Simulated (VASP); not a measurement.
A run of VASP 6.6.1 is set up as follows.

The input INCAR:

```
PREC = Accurate ; ENCUT = 500
EDIFF = 1E-7 ; ISMEAR = 0
SIGMA = 0.2 ; LREAL = False
LASPH = True ; NELM = 120
ALGO = Normal ; ISIF = 3
LWAVE = False ; LCHARG = False
GGA = PE ; IBRION = 2
NSW = 36 ; EDIFFG = -0.08
GGA_COMPAT = False ; NELMIN = 4
```

KPOINTS

```
Automatic mesh
0
Gamma
  3 3 3
```

The input POSCAR:

```
Sr4Sc
1.0
    5.4379641900      0.0000000000      0.0000000000
    0.0000000000      5.4379641900      0.0000000000
    0.0000000000      0.0000000000      5.4379641900
Sr Sc
4 1
Direct
    0.5000000000      0.0000000000      0.0000000000
    0.0000000000      0.5000000000      0.0000000000
    0.0000000000      0.0000000000      0.5000000000
    0.5000000000      0.5000000000      0.5000000000
    0.0000000000      0.0000000000      0.0000000000
```

Potentials or basis: VASP PAW PBE potentials, release 64 (Sr_sv, Sc_sv).

Run with:

```bash
$ cat potpaw_PBE.64/Sr_sv/POTCAR potpaw_PBE.64/Sc_sv/POTCAR > POTCAR
$ mpirun -np 1 vasp_std > vasp.out
```

Estimate the relaxed volume.

53.95 Å³/atom.

Estimate the space group after relaxing (to 0.1 Å).

Pm-3m (No. 221).

Predict the relaxed cell.

a = 6.461 Å, b = 6.461 Å, c = 6.461 Å, α = 90.00°, β = 90.00°, γ = 90.00°.

Final structure:
```xyz
5
Lattice="6.4613 0.0000 0.0000 0.0000 6.4613 0.0000 0.0000 0.0000 6.4613" Properties=species:S:1:pos:R:3 pbc="T T T"
Sr    3.2307    0.0000    0.0000
Sr    0.0000    3.2307    0.0000
Sr    0.0000    0.0000    3.2307
Sr    3.2307    3.2307    3.2307
Sc    0.0000    0.0000    0.0000
```

Caveat: the k points lie up to 0.32 Å⁻¹ apart in the final cell, too coarse for converged energies and pressures of a metal; the volume moved by over 15 % at a fixed basis, so the end points are rough.

Run time: the PBE cell relaxation behind this (5 atoms in its input) needed 3.2 min of wall time on one MPI rank of Intel Xeon (Emerald Rapids). The host was shared with other jobs, which can slow a run.
